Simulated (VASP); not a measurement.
# Si16N (a cell with a defect) in VASP: single point with PBE

Aim: the single point of Si16N (a cell with a defect) with PBE.

All numbers are computed with VASP 6.6.1; they aren't measurements. Logs are shortened: lines on timing, memory, paths and dates and some standing lists are left out, and cuts for length are marked.

## Step 1: The cell of the first run

The cell holds a defect, 17 atoms: a = 7.679 Å, b = 7.679 Å, c = 7.679 Å, α = 60.00°, β = 60.00°, γ = 60.00°.

## Step 2: Single point, PBE, collinear spin, ferromagnetic start

File INCAR:

```
SYSTEM = Si16N
  PREC = Accurate
  ENCUT = 520
  EDIFF = 1E-6
  ISMEAR = 0
  SIGMA = 0.02
  LREAL = Auto
  LASPH = .TRUE.
  NELM = 150
  ALGO = Normal
  ISIF = 2
  LWAVE = .FALSE.
  LCHARG = .FALSE.
  ISPIN = 2
  MAGMOM = 0 0 0 0 0 0 0 0 0 0 0 0 0 0 0 0 1
  LORBIT = 11
  GGA = PE
  NBANDS = 52
```

File KPOINTS:

```
Automatic mesh
0
G
  2 2 2
  0 0 0
```

File POSCAR:

```
Si16N
1.0
    0.0000000000      5.4300000000      5.4300000000
    5.4300000000      0.0000000000      5.4300000000
    5.4300000000      5.4300000000      0.0000000000
Si N
16 1
Direct
    0.0006878751     -0.0361694274      0.0488694721
    0.1092639359      0.1260327653      0.1426894933
    0.0163524287     -0.0099075271      0.5154248074
    0.1499017145      0.0876425728      0.6578377034
    0.0111156902      0.5001342063      0.0099816685
    0.1566032404      0.5938397552      0.1447786046
    0.0310005226      0.4637228178      0.5196635621
    0.1376378900      0.6145516615      0.6360369327
    0.4758183922      0.0176280860     -0.0165699243
    0.5280076415      0.1814543960      0.1278119087
    0.5509213588     -0.0287966287      0.4883727156
    0.6425876824      0.1250702974      0.6139107958
    0.5241296215      0.5214611364     -0.0039486983
    0.6372451993      0.6463757674      0.1314819313
    0.5118888171      0.4988812342      0.5044723534
    0.6559918450      0.6007774317      0.6309492903
    0.7352253450      0.9740291553      0.2152757834
```

Potentials or basis: VASP PAW PBE potentials, release 64 (Si, N).

Launch:

```bash
cat potpaw_PBE.64/Si/POTCAR potpaw_PBE.64/N/POTCAR > POTCAR
mpirun -np 1 vasp_std > vasp.out
```

OUTCAR:

```text
SYSTEM = Si16N
   PREC = Accurate
   ENCUT = 520
   EDIFF = 1E-6
   ISMEAR = 0
   LREAL = Auto
   LASPH = .TRUE.
   NELM = 150
   ISIF = 2
   ISPIN = 2
   LORBIT = 11
   GGA = PE

 ion  position               nearest neighbor table
   1  0.001  0.964  0.049-  17 1.77   2 2.30   6 2.33   4 2.46  10 3.01
   2  0.109  0.126  0.143-   1 2.30   9 2.31   3 2.35   5 2.35
   3  0.016  0.990  0.515-   2 2.35   4 2.35  12 2.35   8 2.36
   4  0.150  0.088  0.658-   3 2.35   7 2.36   1 2.46  11 2.53
   5  0.011  0.500  0.010-   8 2.35  14 2.35   2 2.35   6 2.35
   6  0.157  0.594  0.145-  13 2.33   1 2.33   7 2.35   5 2.35  10 3.03
   7  0.031  0.464  0.520-   8 2.35   6 2.35  16 2.35   4 2.36
   8  0.138  0.615  0.636-   5 2.35  15 2.35   7 2.35   3 2.36
   9  0.476  0.018  0.983-  10 2.31   2 2.31  12 2.34  14 2.36
  10  0.528  0.181  0.128-  17 1.73  13 2.27   9 2.31  11 2.46   1 3.01   6 3.03
  11  0.551  0.971  0.488-  17 1.85  16 2.33  12 2.34  10 2.46   4 2.53
  12  0.643  0.125  0.614-   9 2.34  11 2.34  15 2.35   3 2.35
  13  0.524  0.521  0.996-  10 2.27  16 2.31   6 2.33  14 2.34
  14  0.637  0.646  0.131-  13 2.34  15 2.35   5 2.35   9 2.36
  15  0.512  0.499  0.504-  16 2.34  14 2.35  12 2.35   8 2.35
  16  0.656  0.601  0.631-  13 2.31  11 2.33  15 2.34   7 2.35
  17  0.735  0.974  0.215-  10 1.73   1 1.77  11 1.85

  LATTYP: Found a face centered cubic cell.
 ALAT       =    10.8600000000

  Lattice vectors:

 A1 = (   0.0000000000,   5.4300000000,   5.4300000000)
 A2 = (   5.4300000000,   0.0000000000,   5.4300000000)
 A3 = (   5.4300000000,   5.4300000000,   0.0000000000)

Analysis of symmetry for initial positions (statically):
=====================================================================
 Subroutine PRICEL returns:
 Original cell was already a primitive cell.

 Routine SETGRP: Setting up the symmetry group for a
 face centered cubic supercell.

 Subroutine GETGRP returns: Found  1 space group operations
 (whereof  1 operations were pure point group operations)
 out of a pool of 48 trial point group operations.

The static configuration has the point symmetry C_1 .

Analysis of symmetry for dynamics (positions and initial velocities):
=====================================================================
 Subroutine PRICEL returns:
 Original cell was already a primitive cell.

 Routine SETGRP: Setting up the symmetry group for a
 face centered cubic supercell.

 Subroutine GETGRP returns: Found  1 space group operations
 (whereof  1 operations were pure point group operations)
 out of a pool of 48 trial point group operations.

The dynamic configuration has the point symmetry C_1 .

Analysis of structural, dynamic, and magnetic symmetry:
=====================================================================
 Subroutine PRICEL returns:
 Original cell was already a primitive cell.

 Routine SETGRP: Setting up the symmetry group for a
 face centered cubic supercell.

 Subroutine GETGRP returns: Found  1 space group operations
 (whereof  1 operations were pure point group operations)
 out of a pool of 48 trial point group operations.

The overall configuration has the point symmetry C_1 .

 Subroutine INISYM returns: Found  1 space group operations
 (whereof  1 operations are pure point group operations),
 and found     1 'primitive' translations

----------------------------------------------------------------------------------------

                                     Primitive cell

  volume of cell :     320.2060

  direct lattice vectors                    reciprocal lattice vectors
     0.000000000  5.430000000  5.430000000    -0.092081031  0.092081031  0.092081031
     5.430000000  0.000000000  5.430000000     0.092081031 -0.092081031  0.092081031
     5.430000000  5.430000000  0.000000000     0.092081031  0.092081031 -0.092081031

  length of vectors
     7.679179644  7.679179644  7.679179644     0.159489025  0.159489025  0.159489025

  position of ions in fractional coordinates (direct lattice)
     0.000687875  0.963830573  0.048869472
     0.109263936  0.126032765  0.142689493
[... 75 lines left out ...]
   dimension x,y,z NGX =    60 NGY =   60 NGZ =   60
   dimension x,y,z NGXF=   120 NGYF=  120 NGZF=  120
   ions per type =              16   1
   NGX,Y,Z   is equivalent  to a cutoff of  12.99, 12.99, 12.99 a.u.
   NGXF,Y,Z  is equivalent  to a cutoff of  25.98, 25.98, 25.98 a.u.
 SYSTEM =  Si16N
   PREC   = accura    normal or accurate (medium, high low for compatibility)
   ISTART =      0    job   : 0-new  1-cont  2-samecut
   ICHARG =      2    charge: 1-file 2-atom 10-const
   ISPIN  =      2    spin polarized calculation?
   LNONCOLLINEAR =      F non collinear calculations
   LSORBIT =      F    spin-orbit coupling
   LASPH  =      T    aspherical Exc in radial PAW
   ENCUT  =  520.0 eV  38.22 Ry    6.18 a.u.  14.28 14.28 14.28*2*pi/ulx,y,z
   NELM   =    150;   NELMIN=  2; NELMDL= -5     # of ELM steps
   EDIFF  = 0.1E-05   stopping-criterion for ELM
   LREAL  =      T    real-space projection
   EDIFFG = 0.1E-04   stopping-criterion for IOM
   NSW    =      0    number of steps for IOM
   IBRION =     -1    ionic relax: 0-MD 1-quasi-New 2-CG
   NFREE  =      0    steps in history (QN), initial steepest desc. (CG)
   ISIF   =      2    stress and relaxation
   ISYM   =      2    0-nonsym 1-usesym 2-fastsym
   POTIM  = 0.5000    time-step for ionic-motion
   TEBEG  =    0.0;   TEEND  =   0.0 temperature during run
   PSTRESS=    0.0 pullay stress
   NELECT =      69.0000    total number of electrons
   NUPDOWN=      -1.0000    fix difference up-down
   EMIN   =  10.00;   EMAX   =-10.00  energy-range for DOS
   EFERMI =   0.00;   METHOD = LEGACY
   ISMEAR =     0;   SIGMA  =   0.02  broadening in eV -4-tet -1-fermi 0-gaus
   EFERMI_NEDOS =   21; number of points for ismear=-14 and -15
   IALGO  =     38    algorithm
   IMIX   =      4    mixing-type and parameters
     AMIX     =   0.40;   BMIX     =  1.00
     AMIX_MAG =   1.60;   BMIX_MAG =  1.00
  volume/ion in A,a.u.               =      18.84       127.11
  Fermi-wavevector in a.u.,A,eV,Ry     =   0.981480  1.854728 13.106528  0.963303
  Thomas-Fermi vector in A             =   2.112490
   LORBIT       =     11    0 simple, 1 ext, 2 COOP (PROOUT), +10 PAW based schemes
   GGA     = PE    functional components
   LHFCALC =     F    Hartree Fock is set to
   AEXX    =    0.0000 exact exchange contribution
   IVDW    =     0    specifies the selected vdW correction
   LEPSILON=     F    determine dielectric tensor
   LRPA    =     F    only Hartree local field effects (RPA)
 spin polarized calculation
 Gauss-broadening in eV      SIGMA  =   0.02
  energy-cutoff  :      520.00
  volume of cell :      320.21
 maximum number of plane-waves:      8646
 NGX is ok and might be reduce to    60
   NGX = 29   NGY = 29   NGZ = 29

 number of electron      68.9999999 magnetization      -0.0002507

 number of electron      68.9999999 magnetization       0.0003050

 Free energy of the ion-electron system (eV)
  ---------------------------------------------------
  ext. energy  EPLUGINS =         0.00000000
  ---------------------------------------------------
  free energy    TOTEN  =       -92.34320332 eV

  energy without entropy =      -92.34312760  energy(sigma->0) =      -92.34316546

 E-fermi :   6.1775     XC(G=0):  -9.5489

 val. band max:        6.1394753345   @ k =   0.0000   0.5000   0.0000
 cond. band min:       6.2154426018   @ k =   0.5000   0.0000   0.0000
 fundamental gap:      0.0759672673
 Fermi energy:         6.1774605697

 spin component 1

 k-point     1 :       0.0000    0.0000    0.0000
  band No.  band energies     occupation
      1     -10.3904      1.00000
      2      -5.7032      1.00000
      3      -4.0738      1.00000
      4      -3.7521      1.00000
      5      -3.7181      1.00000
      6      -3.1266      1.00000
[... 381 lines left out ...]
     45      10.1758      0.00000
     46      10.3154      0.00000
 Fermi energy:         6.1774605697

 spin component 2

 k-point     1 :       0.0000    0.0000    0.0000
  band No.  band energies     occupation
      1     -10.3903      1.00000
      2      -5.7032      1.00000
      3      -4.0738      1.00000
      4      -3.7521      1.00000
      5      -3.7181      1.00000
      6      -3.1266      1.00000
[... 381 lines left out ...]
     45      10.1758      0.00000
     46      10.3154      0.00000
 [bands above 46 left out]

------------------------ aborting loop because EDIFF is reached ----------------------------------------

  FORCE on cell =-STRESS in cart. coord.  units (eV):
  Direction    XX          YY          ZZ          XY          YZ          ZX
  --------------------------------------------------------------------------------------
  -------------------------------------------------------------------------------------
  Total        3.9984432     11.0376349      6.3074843      0.1019164      1.3510168      1.7968421
  in kB       20.0065417     55.2277212     31.5600207      0.5099471      6.7599245      8.9906486
  external PRESSURE =      35.5980945 kB  Pullay stress =       0.0000000 kB

 VOLUME and BASIS-vectors are now :
 -----------------------------------------------------------------------------
  energy-cutoff  :      520.00
  volume of cell :      320.21
      direct lattice vectors                 reciprocal lattice vectors
     0.000000000  5.430000000  5.430000000    -0.092081031  0.092081031  0.092081031
     5.430000000  0.000000000  5.430000000     0.092081031 -0.092081031  0.092081031
     5.430000000  5.430000000  0.000000000     0.092081031  0.092081031 -0.092081031

 POSITION                                       TOTAL-FORCE (eV/Angst)
 -----------------------------------------------------------------------------------
      5.49896      0.26910      5.23734         0.001592      0.015601     -0.005140
      1.45916      1.36811      1.27766        -0.005478      0.001030      0.010281
      8.17496      2.88755      5.46500        -0.000289      0.000932      0.001568
      4.04796      4.38603      1.28987        -0.001804     -0.001999      0.004332
      2.76993      0.11456      2.77609        -0.000304      0.004945     -0.006098
      4.01070      1.63650      4.07491         0.002736      0.000593      0.002880
[... 9 lines left out ...]
      6.68828      6.98809      6.82426         0.005365      0.005417      0.000041
      6.45793      5.16122      9.28125        -0.013330     -0.001838      0.001518
 -----------------------------------------------------------------------------------
    total drift:                                0.003129      0.005428      0.004266

  FREE ENERGIE OF THE ION-ELECTRON SYSTEM (eV)
  ---------------------------------------------------
  free  energy   TOTEN  =       -92.3432033151 eV

  energy  without entropy=      -92.3431276046  energy(sigma->0) =      -92.34316546

 total charge

# of ion       s       p       d       tot
------------------------------------------
    1        0.750   0.914   0.000   1.664
    2        0.745   0.970   0.000   1.715
    3        0.741   0.954   0.000   1.695
    4        0.762   0.880   0.000   1.642
    5        0.741   0.948   0.000   1.689
    6        0.747   0.955   0.000   1.702
[... 9 lines left out ...]
   16        0.751   0.956   0.000   1.707
   17        1.260   2.574   0.000   3.833
--------------------------------------------------
tot         13.205  17.686   0.000  30.892

 magnetization (x)

# of ion       s       p       d       tot
------------------------------------------
    1        0.000   0.000   0.000   0.000
    2       -0.000  -0.000   0.000  -0.000
    3       -0.000  -0.000   0.000  -0.000
    4        0.000  -0.000   0.000   0.000
    5       -0.000  -0.000   0.000  -0.000
    6        0.000  -0.000   0.000  -0.000
[... 9 lines left out ...]
   16       -0.000  -0.000   0.000  -0.000
   17       -0.000  -0.000   0.000  -0.000
--------------------------------------------------
tot          0.000  -0.000   0.000  -0.000
```

Wall time 18 min (1 thread of Oxide Virtual Turin-like, shared host); peak memory 0.67 GiB.

Results:

```
Free energy                                           : -92.3432 eV
Pressure                                              : 3.6 GPa
Largest force                                         : 0.025 eV/Å
Net moment                                            : 0.00 μB per cell
Valence electrons inside the program's atomic spheres : Si 1.66, 1.72, 1.70, 1.64, 1.69, 1.71, 1.62, 1.74 (each value once); N 3.83
```

Forces on the atoms (eV/Å):
```
Si   0.002  0.016 -0.005
Si  -0.005  0.001  0.010
Si   0.000  0.001  0.002
Si  -0.002 -0.002  0.004
Si   0.000  0.005 -0.006
Si   0.003  0.001  0.003
Si  -0.004 -0.002  0.001
Si   0.000  0.003  0.003
Si   0.007 -0.003 -0.002
Si   0.003 -0.025 -0.003
Si   0.013  0.014 -0.001
Si   0.002 -0.007 -0.002
Si  -0.005 -0.006 -0.002
Si  -0.005  0.000  0.001
Si   0.002  0.001 -0.004
Si   0.005  0.005  0.000
N   -0.013 -0.002  0.002
```

Caveat: the k points lie up to 0.50 Å⁻¹ apart.
